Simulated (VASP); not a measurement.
The system is PtSe2.

```xyz
3
Lattice="3.7240 0.0000 0.0000 -1.8620 3.2251 0.0000 0.0000 0.0000 5.0620" Properties=species:S:1:pos:R:3 pbc="T T T"
Pt    0.0000    0.0000    0.0000
Se    0.0000    2.1501    1.2655
Se    1.8620    1.0750    3.7965
```

| Property | Result |
| --- | --- |
| Program | VASP 6.6.1 |
| Task | relaxation of cell and atoms |
| Functional | r2SCAN |
| Dispersion | D4 |
| Potentials or basis | VASP PAW PBE potentials, release 64 (Pt, Se) |
| Cutoff | 550 eV |
| k mesh | 10 × 10 × 7 |
| Occupations | fermi-dirac, width 0.1 eV |
| Spin | no spin polarisation |

At the start: pressure 3.8 GPa; volume 20.27 Å³/atom.

**Question.** How do energy, volume and symmetry change on relaxing?

**Answer.** Over 14 steps the energy falls by 7.8 meV/atom and the volume is 21.22 Å³/atom (+4.7 %); space group P-3m1 (No. 164, to 0.1 Å) before and after.

Step by step:
```
step  energy change (eV)  largest force (eV/Å)  pressure (GPa)  volume (Å³)
   1              0.0000                0.3889            3.75        60.80
   2              0.0389                0.5858           -5.59        65.07
   3             -0.0196                0.0023           -0.04        62.31
   4             -0.0196                0.0095            0.03        62.28
   5             -0.0204                0.0136            0.06        62.31
   6             -0.0211                0.0611            0.11        62.39
   7             -0.0216                0.0594            0.03        62.57
   8             -0.0226                0.0544           -0.21        63.11
   9             -0.0226                0.0460           -0.64        64.18
  10             -0.0230                0.0484           -0.43        63.65
  11             -0.0232                0.0297           -0.28        63.66
  12             -0.0233                0.0057           -0.10        63.67
  13             -0.0232                0.0430            0.27        63.69
  14             -0.0234                0.0076            0.00        63.67
```

Final structure:
```yaml
crystal:
  lattice:
    - [3.73596, 0.00000, 0.00000]
    - [-1.86798, 3.23544, 0.00000]
    - [0.00000, 0.00000, 5.26773]
  atoms:
    - { symbol: Pt, position: [0.00000, 0.00000, 0.00000] }
    - { symbol: Se, position: [0.33333, 0.66667, 0.24588] }
    - { symbol: Se, position: [0.66667, 0.33333, 0.75412] }
```

Caveat: the PAW data sets were made with another functional, which shifts forces and pressure a little.

Cost: a run of the r2SCAN+D4 cell relaxation behind this (3 atoms in its input) took 70 min of wall time on one MPI rank of Intel Xeon Platinum 8259CL (Skylake/Cascade Lake). Command: `mpirun -np 1 vasp_std > vasp.out`. The host was shared, so the time is rough.
